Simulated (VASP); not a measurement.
Al:

```xyz
2
Lattice="2.8125 0.0000 0.0000 -1.4062 2.4357 0.0000 0.0000 0.0000 4.8669" Properties=species:S:1:pos:R:3 pbc="T T T"
Al    1.4062    0.8119    3.6501
Al    0.0000    1.6238    1.2167
```

This isn't the form of Al at room conditions, which is fcc.

- Program: VASP 6.6.1
- Task: relaxation of cell and atoms
- Functional: PBEsol
- Potentials or basis: VASP PAW PBE potentials, release 64 (Al)
- Cutoff: 500 eV
- k mesh: 18 × 18 × 9
- Occupations: methfessel-paxton, width 0.1 eV
- Spin: no spin polarisation

At the start: pressure -1.2 GPa; volume 16.67 Å³/atom.

Where does the relaxation end?

Over 13 steps the energy falls by 10.6 meV/atom and the volume is 16.33 Å³/atom (-2.0 %); space group P6_3/mmc (No. 194, to 0.1 Å) before and after.

Step by step:
```tsv
step	energy change (eV)	largest force (eV/Å)	pressure (GPa)	volume (Å³)
1	0.0000	0.0000	-1.25	33.34
2	-0.0055	0.0000	0.11	32.71
3	-0.0067	0.0000	2.05	31.91
4	-0.0072	0.0000	1.29	32.22
5	-0.0101	0.0000	1.51	32.10
6	-0.0139	0.0000	2.35	31.75
7	-0.0178	0.0000	1.65	32.01
8	-0.0207	0.0000	-0.10	32.70
9	-0.0209	0.0000	0.28	32.55
10	-0.0209	0.0000	0.24	32.57
11	-0.0211	0.0000	0.16	32.60
12	-0.0212	0.0000	-0.09	32.69
13	-0.0213	0.0000	-0.03	32.67
```

Final structure:
```
Al
1.0
     2.84769    0.00000    0.00000
    -1.42385    2.46617    0.00000
     0.00000    0.00000    4.65172
Al
2
Direct
  0.66667 0.33333 0.75000
  0.33333 0.66667 0.25000
```

Caveat: the PAW data sets were made with another functional, which shifts forces and pressure a little.

The PBEsol cell relaxation behind this (2 atoms in its input) took 2.6 min (wall time) on one MPI rank of Intel Xeon (Emerald Rapids). Command: `mpirun -np 1 vasp_std > vasp.out`. The host was shared with other jobs, which can slow a run.
